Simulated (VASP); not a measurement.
# Ir (Fm-3m) in VASP: single point with LDA

Aim: the single point of Ir with LDA.

Program: VASP 6.6.1. These are calculated values, not measurements. Logs are shortened: lines on timing, memory, paths and dates and some standing lists are left out, and cuts for length are marked.

## Step 1: The cell of the first run

It takes space group Fm-3m (No. 225, cubic). The conventional cell has a = 3.917 Å, b = 3.917 Å, c = 3.917 Å, α = 90.00°, β = 90.00°, γ = 90.00°. Ir (site symmetry m-3m) has 12 Ir at 2.77 Å within 3.7 Å.

## Step 2: Single point, LDA, non-collinear spin, zero start, spin-orbit coupling

Contents of INCAR:

```
SYSTEM = Ir
PREC = Accurate
ENCUT = 500
EDIFF = 1E-6
ISMEAR = -1
SIGMA = 0.1
LREAL = .FALSE.
LASPH = .TRUE.
NELM = 200
ALGO = Normal
ISIF = 2
LWAVE = .FALSE.
LCHARG = .FALSE.
MAGMOM = 0 0 0
LORBIT = 11
LSORBIT = .TRUE.
GGA_COMPAT = .FALSE.
LORBMOM = .TRUE.
LMAXMIX = 4
GGA = CA
NBANDS = 20
```

Contents of KPOINTS:

```
regular mesh
0
G
  15 15 15
  0 0 0
```

Contents of POSCAR:

```
Ir
1.0
    0.0000000000      1.9585450000      1.9585450000
    1.9585450000      0.0000000000      1.9585450000
    1.9585450000      1.9585450000      0.0000000000
Ir
1
Direct
    0.0000000000      0.0000000000      0.0000000000
```

Potentials or basis: VASP PAW LDA potentials, release 64 (Ir).

On the command line:

```bash
$ cat potpaw_LDA.64/Ir/POTCAR > POTCAR
$ mpirun -np 1 vasp_ncl > vasp.out
```

OUTCAR:

```text
SYSTEM = Ir
   PREC = Accurate
   ENCUT = 500
   EDIFF = 1E-6
   ISMEAR = -1
   LREAL = .FALSE.
   LASPH = .TRUE.
   NELM = 200
   ISIF = 2
   LORBIT = 11
   LSORBIT = .TRUE.
   GGA = CA

 ion  position               nearest neighbor table
   1  0.000  0.000  0.000-

  LATTYP: Found a face centered cubic cell.
 ALAT       =     3.9170900000

  Lattice vectors:

 A1 = (   0.0000000000,   1.9585450000,   1.9585450000)
 A2 = (   1.9585450000,   0.0000000000,   1.9585450000)
 A3 = (   1.9585450000,   1.9585450000,   0.0000000000)

Analysis of symmetry for initial positions (statically):
=====================================================================
 Subroutine PRICEL returns:
 Original cell was already a primitive cell.

 Routine SETGRP: Setting up the symmetry group for a
 face centered cubic supercell.

 Subroutine GETGRP returns: Found 48 space group operations
 (whereof 48 operations were pure point group operations)
 out of a pool of 48 trial point group operations.

The static configuration has the point symmetry O_h .

Analysis of symmetry for dynamics (positions and initial velocities):
=====================================================================
 Subroutine PRICEL returns:
 Original cell was already a primitive cell.

 Routine SETGRP: Setting up the symmetry group for a
 face centered cubic supercell.

 Subroutine GETGRP returns: Found 48 space group operations
 (whereof 48 operations were pure point group operations)
 out of a pool of 48 trial point group operations.

The dynamic configuration has the point symmetry O_h .

Analysis of structural, dynamic, and magnetic symmetry:
=====================================================================
 Subroutine PRICEL returns:
 Original cell was already a primitive cell.

 Routine SETGRP: Setting up the symmetry group for a
 face centered cubic supercell.

 Subroutine GETGRP returns: Found 48 space group operations
 (whereof 48 operations were pure point group operations)
 out of a pool of 48 trial point group operations.

The overall configuration has the point symmetry O_h .

 Subroutine INISYM returns: Found 48 space group operations
 (whereof 48 operations are pure point group operations),
 and found     1 'primitive' translations

[... 145 lines left out ...]
 cond. band min:       9.3657037846   @ k =  -0.3333   0.3333   0.0000
 fundamental gap:      0.0446186984
 Fermi energy:         9.3361969925

 k-point     1 :       0.0000    0.0000    0.0000
  band No.  band energies     occupation
      1      -1.1901      1.00000
      2      -1.1901      1.00000
      3       5.3432      1.00000
      4       5.3432      1.00000
      5       5.3432      1.00000
      6       5.3432      1.00000
[... 541 lines left out ...]
     19      29.6723      0.00000
     20      29.6723      0.00000

 [... further k-points ...]

------------------------ aborting loop because EDIFF is reached ----------------------------------------

  FORCE on cell =-STRESS in cart. coord.  units (eV):
  Direction    XX          YY          ZZ          XY          YZ          ZX
  --------------------------------------------------------------------------------------
  -------------------------------------------------------------------------------------
  Total       -2.2392773     -2.2392773     -2.2392773     -0.0000000     -0.0000000      0.0000000
  in kB     -238.7744208   -238.7744208   -238.7744208     -0.0000000     -0.0000000      0.0000000
  external PRESSURE =    -238.7744208 kB  Pullay stress =       0.0000000 kB

 VOLUME and BASIS-vectors are now :
 -----------------------------------------------------------------------------
  energy-cutoff  :      500.00
  volume of cell :       15.03
      direct lattice vectors                 reciprocal lattice vectors
     0.000000000  1.958545000  1.958545000    -0.255291556  0.255291556  0.255291556
     1.958545000  0.000000000  1.958545000     0.255291556 -0.255291556  0.255291556
     1.958545000  1.958545000  0.000000000     0.255291556  0.255291556 -0.255291556

 POSITION                                       TOTAL-FORCE (eV/Angst)
 -----------------------------------------------------------------------------------
      0.00000      0.00000      0.00000         0.000000      0.000000      0.000000
 -----------------------------------------------------------------------------------
    total drift:                               -0.000000      0.000000      0.000000

  FREE ENERGIE OF THE ION-ELECTRON SYSTEM (eV)
  ---------------------------------------------------
  free  energy   TOTEN  =       -10.6504878377 eV

  energy  without entropy=      -10.6183053391  energy(sigma->0) =      -10.63439659

 orbital moment (x)

 # of ion     p       d       tot
 ----------------------------------------
  1        -0.000  -0.000  -0.000
 ----------------------------------------
           -0.000  -0.000  -0.000

 orbital moment (y)

 # of ion     p       d       tot
 ----------------------------------------
  1         0.000   0.000   0.000
 ----------------------------------------
            0.000   0.000   0.000

 orbital moment (z)

 # of ion     p       d       tot
 ----------------------------------------
  1         0.000   0.000   0.000
 ----------------------------------------
            0.000   0.000   0.000

 Spin-Orbit-Coupling matrix elements

 Ion:    1  E_soc:     -0.7973605
 l=   1
     0.0000000    -0.0367505    -0.0367505
    -0.0367505     0.0000000    -0.0367505
    -0.0367505    -0.0367505     0.0000000
 l=   2
     0.0000000    -0.0165562     0.0000000    -0.0165562    -0.0795867
    -0.0165562     0.0000000    -0.0596901    -0.0165562    -0.0198967
     0.0000000    -0.0596901     0.0000000    -0.0596901     0.0000000
    -0.0165562    -0.0165562    -0.0596901     0.0000000    -0.0198967
    -0.0795867    -0.0198967     0.0000000    -0.0198967     0.0000000
 l=   3
     0.0000000     0.0000000     0.0000000     0.0000000     0.0000000     0.0000000     0.0000000
     0.0000000     0.0000000     0.0000000     0.0000000     0.0000000     0.0000000     0.0000000
     0.0000000     0.0000000     0.0000000     0.0000000     0.0000000     0.0000000     0.0000000
     0.0000000     0.0000000     0.0000000     0.0000000     0.0000000     0.0000000     0.0000000
     0.0000000     0.0000000     0.0000000     0.0000000     0.0000000     0.0000000     0.0000000
     0.0000000     0.0000000     0.0000000     0.0000000     0.0000000     0.0000000     0.0000000
     0.0000000     0.0000000     0.0000000     0.0000000     0.0000000     0.0000000     0.0000000

 total charge

# of ion       s       p       d       tot
------------------------------------------
    1        0.642   0.670   6.908   8.221

 magnetization (x)

# of ion       s       p       d       tot
------------------------------------------
    1       -0.000  -0.000  -0.000  -0.000

 magnetization (y)

# of ion       s       p       d       tot
------------------------------------------
    1       -0.000   0.000   0.000   0.000

 magnetization (z)

# of ion       s       p       d       tot
------------------------------------------
    1       -0.000  -0.000   0.000  -0.000
```

OSZICAR:

```text
N       E                     dE             d eps       ncg     rms          rms(c)
DAV:   1     0.714908252756E+02    0.71491E+02   -0.38361E+03  4832   0.860E+02
DAV:   2    -0.915164438124E+01   -0.80642E+02   -0.70823E+02  4876   0.256E+02
DAV:   3    -0.112516679979E+02   -0.21000E+01   -0.20673E+01  5804   0.497E+01
DAV:   4    -0.112800238011E+02   -0.28356E-01   -0.28339E-01  5524   0.484E+00
DAV:   5    -0.112808793980E+02   -0.85560E-03   -0.85556E-03  5668   0.879E-01    0.154E+01
DAV:   6    -0.107386665429E+02    0.54221E+00   -0.54541E-01  5668   0.126E+01    0.717E+00
DAV:   7    -0.106578967233E+02    0.80770E-01   -0.12114E-01  6552   0.522E+00    0.366E+00
DAV:   8    -0.106538334325E+02    0.40633E-02   -0.27829E-03  5224   0.549E-01    0.148E+00
DAV:   9    -0.106506648233E+02    0.31686E-02   -0.37349E-03  5452   0.973E-01    0.426E-01
DAV:  10    -0.106504885611E+02    0.17626E-03   -0.13906E-04  5464   0.190E-01    0.345E-02
DAV:  11    -0.106504878377E+02    0.72338E-06   -0.12906E-06  5872   0.993E-03
   1 F= -.10650488E+02 E0= -.10634397E+02  d E =-.321825E-01  mag=    -0.0000     0.0000     0.0000
```

stdout:

```text
POSCAR found type information on POSCAR Ir
 POSCAR found :  1 types and       1 ions
 scaLAPACK will be used
 LDA part: xc-table for (Slater(with rela. corr.)+CA(PZ))
 , standard interpolation
 POSCAR, INCAR and KPOINTS ok, starting setup
 FFT: planning ... GRIDC
 FFT: planning ... GRID_SOFT
 FFT: planning ... GRID
 WAVECAR not read
 entering main loop
```

Run time: 48 s. Hardware: 1 thread of Intel Xeon 8481C, shared host; peak memory 0.18 GiB.

What came out:

| Item | Value |
| --- | --- |
| Free energy | -10.6505 eV |
| Pressure | -23.9 GPa |
| Net moment | 0.00 μB per cell |
| Valence electrons inside the program's atomic spheres | Ir 8.22 |

Moments on the atoms (μB; x, y, z):
```
Ir  0.00 0.00 0.00
```

Caveat: the cell stands under tension.
